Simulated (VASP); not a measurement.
# Y (Fd-3m) in VASP: notebook, part 2 of 2

VASP 6.6.1.

## (5) Single point, BLYP

This run uses another cell than the first one, of 56.63 Å³/atom.

File INCAR:

```
  PREC = Accurate
  ENCUT = 520
  EDIFF = 1E-7
  ISMEAR = -1
  SIGMA = 0.1
  LREAL = False
  LASPH = True
  NELM = 80
  ALGO = Normal
  ISIF = 2
  LWAVE = False
  LCHARG = False
  GGA = B5
  ALDAX = 1.0
  AGGAX = 1.0
  AGGAC = 1.0
  ALDAC = 0.0
  NBANDS = 18
```

File KPOINTS:

```
Automatic mesh
0
Gamma
  8 8 8
```

File POSCAR:

```
Y
1.0
    0.0000000000      3.8402687897      3.8402687897
    3.8402687897      0.0000000000      3.8402687897
    3.8402687897      3.8402687897      0.0000000000
Y
2
Direct
    0.1250000000      0.1250000000      0.1250000000
    0.8750000000      0.8750000000      0.8750000000
```

Potentials or basis: VASP PAW PBE potentials, release 64 (Y_sv).

Launch:

```bash
$ cat potpaw_PBE.64/Y_sv/POTCAR > POTCAR
$ mpirun -np 1 vasp_std > vasp.out
```

OUTCAR:

```text
PREC = Accurate
   ENCUT = 520
   EDIFF = 1E-7
   ISMEAR = -1
   LREAL = False
   LASPH = True
   NELM = 80
   ISIF = 2
   GGA = B5

 ion  position               nearest neighbor table
   1  0.125  0.125  0.125-   2 3.33   2 3.33   2 3.33   2 3.33
   2  0.875  0.875  0.875-   1 3.33   1 3.33   1 3.33   1 3.33

  LATTYP: Found a face centered cubic cell.
 ALAT       =     7.6805375794

  Lattice vectors:

 A1 = (   0.0000000000,   3.8402687897,   3.8402687897)
 A2 = (   3.8402687897,   0.0000000000,   3.8402687897)
 A3 = (   3.8402687897,   3.8402687897,   0.0000000000)

Analysis of symmetry for initial positions (statically):
=====================================================================
 Subroutine PRICEL returns:
 Original cell was already a primitive cell.

 Routine SETGRP: Setting up the symmetry group for a
 face centered cubic supercell.

 Subroutine GETGRP returns: Found 48 space group operations
 (whereof 12 operations were pure point group operations)
 out of a pool of 48 trial point group operations.

The static configuration has the point symmetry D_3d.
 The point group associated with its full space group is O_h .

Analysis of symmetry for dynamics (positions and initial velocities):
=====================================================================
 Subroutine PRICEL returns:
 Original cell was already a primitive cell.

 Routine SETGRP: Setting up the symmetry group for a
 face centered cubic supercell.

 Subroutine GETGRP returns: Found 48 space group operations
 (whereof 12 operations were pure point group operations)
 out of a pool of 48 trial point group operations.

The dynamic configuration has the point symmetry D_3d.
 The point group associated with its full space group is O_h .

 Subroutine INISYM returns: Found 48 space group operations
 (whereof 12 operations are pure point group operations),
 and found     1 'primitive' translations

----------------------------------------------------------------------------------------

                                     Primitive cell

  volume of cell :     113.2700

  direct lattice vectors                    reciprocal lattice vectors
     0.000000000  3.840268790  3.840268790    -0.130199220  0.130199220  0.130199220
     3.840268790  0.000000000  3.840268790     0.130199220 -0.130199220  0.130199220
     3.840268790  3.840268790  0.000000000     0.130199220  0.130199220 -0.130199220

  length of vectors
     5.430960206  5.430960206  5.430960206     0.225511664  0.225511664  0.225511664

  position of ions in fractional coordinates (direct lattice)
     0.125000000  0.125000000  0.125000000
     0.875000000  0.875000000  0.875000000

  ion indices of the primitive-cell ions
   primitive index   ion index
                 1           1
                 2           2

----------------------------------------------------------------------------------------

 KPOINTS: Automatic mesh

Automatic generation of k-mesh.
 Grid dimensions read from file:
 generate k-points for:    8    8    8

 Generating k-lattice:

  Cartesian coordinates                     Fractional coordinates (reciprocal lattice)
    -0.016274902  0.016274902  0.016274902     0.125000000  0.000000000  0.000000000
     0.016274902 -0.016274902  0.016274902     0.000000000  0.125000000  0.000000000
     0.016274902  0.016274902 -0.016274902     0.000000000  0.000000000  0.125000000

  Length of vectors
     0.028188958  0.028188958  0.028188958

  Shift w.r.t. Gamma in fractional coordinates (k-lattice)
     0.000000000  0.000000000  0.000000000

 Subroutine IBZKPT returns following result:
 ===========================================

 Found     29 irreducible k-points:

 Following reciprocal coordinates:
            Coordinates               Weight
  0.000000  0.000000  0.000000      1.000000
  0.125000  0.000000  0.000000      8.000000
  0.250000  0.000000  0.000000      8.000000
  0.375000  0.000000  0.000000      8.000000
  0.500000  0.000000  0.000000      4.000000
  0.125000  0.125000  0.000000      6.000000
[... 16 lines left out ...]
  0.500000  0.250000  0.125000     48.000000
 -0.375000  0.250000  0.125000     24.000000
 [... further k-points ...]
   k-points           NKPTS =     29   k-points in BZ     NKDIM =     29   number of bands    NBANDS=     18
   number of dos      NEDOS =    301   number of ions     NIONS =      2
   total plane-waves  NPLWV =  64000
   dimension x,y,z NGX =    40 NGY =   40 NGZ =   40
   dimension x,y,z NGXF=    80 NGYF=   80 NGZF=   80
   ions per type =               2
   NGX,Y,Z   is equivalent  to a cutoff of  12.24, 12.24, 12.24 a.u.
   NGXF,Y,Z  is equivalent  to a cutoff of  24.49, 24.49, 24.49 a.u.
 SYSTEM =  unknown system
   PREC   = accura    normal or accurate (medium, high low for compatibility)
   ISTART =      0    job   : 0-new  1-cont  2-samecut
   ICHARG =      2    charge: 1-file 2-atom 10-const
   ISPIN  =      1    spin polarized calculation?
   LNONCOLLINEAR =      F non collinear calculations
   LSORBIT =      F    spin-orbit coupling
   LASPH  =      T    aspherical Exc in radial PAW
   ENCUT  =  520.0 eV  38.22 Ry    6.18 a.u.  10.10 10.10 10.10*2*pi/ulx,y,z
   NELM   =     80;   NELMIN=  2; NELMDL= -5     # of ELM steps
   EDIFF  = 0.1E-06   stopping-criterion for ELM
   LREAL  =      F    real-space projection
   EDIFFG = 0.1E-05   stopping-criterion for IOM
   NSW    =      0    number of steps for IOM
   IBRION =     -1    ionic relax: 0-MD 1-quasi-New 2-CG
   NFREE  =      0    steps in history (QN), initial steepest desc. (CG)
   ISIF   =      2    stress and relaxation
   ISYM   =      2    0-nonsym 1-usesym 2-fastsym
   POTIM  = 0.5000    time-step for ionic-motion
   TEBEG  =    0.0;   TEEND  =   0.0 temperature during run
   PSTRESS=    0.0 pullay stress
   NELECT =      22.0000    total number of electrons
   NUPDOWN=      -1.0000    fix difference up-down
   EMIN   =  10.00;   EMAX   =-10.00  energy-range for DOS
   EFERMI =   0.00;   METHOD = LEGACY
   ISMEAR =    -1;   SIGMA  =   0.10  broadening in eV -4-tet -1-fermi 0-gaus
   EFERMI_NEDOS =   21; number of points for ismear=-14 and -15
   IALGO  =     38    algorithm
   IMIX   =      4    mixing-type and parameters
     AMIX     =   0.40;   BMIX     =  1.00
     AMIX_MAG =   1.60;   BMIX_MAG =  1.00
  volume/ion in A,a.u.               =      56.63       382.19
  Fermi-wavevector in a.u.,A,eV,Ry     =   0.948078  1.791608 12.229624  0.898852
  Thomas-Fermi vector in A             =   2.076232
   LORBIT       =      0    0 simple, 1 ext, 2 COOP (PROOUT), +10 PAW based schemes
   GGA     = B5    functional components
   LHFCALC =     F    Hartree Fock is set to
   AEXX    =    0.0000 exact exchange contribution
   IVDW    =     0    specifies the selected vdW correction
   LEPSILON=     F    determine dielectric tensor
   LRPA    =     F    only Hartree local field effects (RPA)
 non-spin polarized calculation
  energy-cutoff  :      520.00
  volume of cell :      113.27
 maximum number of plane-waves:      3071
   NGX = 21   NGY = 21   NGZ = 21

 number of electron      22.0000000 magnetization

 Free energy of the ion-electron system (eV)
  ---------------------------------------------------
  ext. energy  EPLUGINS =         0.00000000
  ---------------------------------------------------
  free energy    TOTEN  =        -7.63777024 eV

  energy without entropy =       -7.40553716  energy(sigma->0) =       -7.52165370

 E-fermi :   0.9316     XC(G=0):  -6.7085

 val. band max:        0.9193352960   @ k =  -0.3750   0.2500   0.0000
 cond. band min:       0.9341862990   @ k =   0.2500   0.0000   0.0000
 fundamental gap:      0.0148510030
 Fermi energy:         0.9315912551

 k-point     1 :       0.0000    0.0000    0.0000
  band No.  band energies     occupation
      1     -42.4902      2.00000
      2     -42.3847      2.00000
      3     -22.6433      2.00000
      4     -22.6433      2.00000
      5     -22.6433      2.00000
      6     -22.3464      2.00000
[... 10 lines left out ...]
     17       2.4934      0.00000
     18       4.7286      0.00000
[... 463 lines left out ...]
 k-point    24 :      -0.3750    0.2500    0.1250
  band No.  band energies     occupation
      1     -42.4562      2.00000
      2     -42.4189      2.00000
      3     -22.7023      2.00000
      4     -22.6860      2.00000
      5     -22.5783      2.00000
      6     -22.4159      2.00000
[... 10 lines left out ...]
     17       2.9804      0.00000
     18       3.9510      0.00000

 [... further k-points ...]

------------------------ aborting loop because EDIFF is reached ----------------------------------------

  FORCE on cell =-STRESS in cart. coord.  units (eV):
  Direction    XX          YY          ZZ          XY          YZ          ZX
  --------------------------------------------------------------------------------------
  -------------------------------------------------------------------------------------
  Total       -0.0204446     -0.0204446     -0.0204446      0.0000000     -0.0000000      0.0000000
  in kB       -0.2891847     -0.2891847     -0.2891847      0.0000000     -0.0000000      0.0000000
  external PRESSURE =      -0.2891847 kB  Pullay stress =       0.0000000 kB

 VOLUME and BASIS-vectors are now :
 -----------------------------------------------------------------------------
  energy-cutoff  :      520.00
  volume of cell :      113.27
      direct lattice vectors                 reciprocal lattice vectors
     0.000000000  3.840268790  3.840268790    -0.130199220  0.130199220  0.130199220
     3.840268790  0.000000000  3.840268790     0.130199220 -0.130199220  0.130199220
     3.840268790  3.840268790  0.000000000     0.130199220  0.130199220 -0.130199220

 POSITION                                       TOTAL-FORCE (eV/Angst)
 -----------------------------------------------------------------------------------
      0.96007      0.96007      0.96007         0.000000      0.000000     -0.000000
      6.72047      6.72047      6.72047        -0.000000     -0.000000      0.000000
 -----------------------------------------------------------------------------------
    total drift:                                0.000000      0.000000     -0.000000

  FREE ENERGIE OF THE ION-ELECTRON SYSTEM (eV)
  ---------------------------------------------------
  free  energy   TOTEN  =        -7.6377702371 eV

  energy  without entropy=       -7.4055371641  energy(sigma->0) =       -7.52165370
```

Run time: 49 s. Hardware: 1 thread of Intel Xeon 6975P-C (Granite Rapids), shared host; peak memory 0.26 GiB.

Results:

| Quantity | Value |
| --- | --- |
| Free energy | -7.6378 eV |
| Pressure | 0.0 GPa |
| Band gap on the k mesh | zero (bands 11 and 12 overlap by 0.90 eV) |

Caveat: the PAW data sets were made with another functional, which shifts forces and pressure a little.

## (6) Single point, BLYP (56.63 Å³/atom)

This run uses another cell than the first one, of 56.63 Å³/atom.

File INCAR:

```
SYSTEM = Y
PREC = Accurate
ENCUT = 520
EDIFF = 1E-6
ISMEAR = -1
SIGMA = 0.1
LREAL = .FALSE.
LASPH = .TRUE.
NELM = 100
ALGO = Normal
ISIF = 2
LWAVE = .FALSE.
LCHARG = .FALSE.
GGA = B5
ALDAX = 1.0
AGGAX = 1.0
AGGAC = 1.0
ALDAC = 0.0
NBANDS = 18
```

File KPOINTS:

```
Automatic mesh
0
G
  8 8 8
  0 0 0
```

POSCAR is that of step 5.

Potentials or basis: VASP PAW PBE potentials, release 64 (Y_sv).

Launch:

```bash
$ cat potpaw_PBE.64/Y_sv/POTCAR > POTCAR
$ mpirun -np 1 vasp_std > vasp.out
```

Wall time 32 s (1 thread of Intel Xeon 6975P-C (Granite Rapids), shared host); peak memory 0.27 GiB.

The run converged. Its results:

```
Free energy            : -7.6378 eV
Pressure               : -0.1 GPa
Band gap on the k mesh : zero (bands 11 and 12 overlap by 0.90 eV)
```

Levels at points of the mesh, in eV from the Fermi level:
```
           k point  band 8  band 9  band 10  band 11  band 12  band 13  band 14  band 15
(0.00, 0.00, 0.00)  -23.28   -3.30     0.14     0.14     0.30     0.30     0.30     1.56
(0.50, 0.00, 0.00)  -23.25   -1.88    -0.37     0.15     0.15     0.20     0.39     0.39
(0.50, 0.50, 0.00)  -23.21   -0.72    -0.72    -0.47    -0.47     0.49     0.49     1.70
```

Caveat: the PAW data sets were made with another functional, which shifts forces and pressure a little.

## (7) Summary

```csv
cell,gap on the mesh (eV),pressure (GPa)
"a = 5.204 Å, angles 60.0°, 2 atoms",none,0.4
"a = 5.282 Å, angles 60.0°, 2 atoms",none,0.3
"a = 5.358 Å, angles 60.0°, 2 atoms",none,0.1
"a = 5.431 Å, angles 60.0°, 2 atoms",none,-0.1
```

Alike in all rows: task single point; level BLYP; potentials or basis VASP PAW PBE potentials, release 64 (Y_sv); no spin polarisation; k mesh 8 × 8 × 8; cutoff (eV) 520; smearing fermi-dirac 0.1 eV.

Caveats: the PAW data sets were made with another functional, which shifts forces and pressure a little.

Total energies depend on the potentials used, so only differences within one code and one set of settings carry meaning.
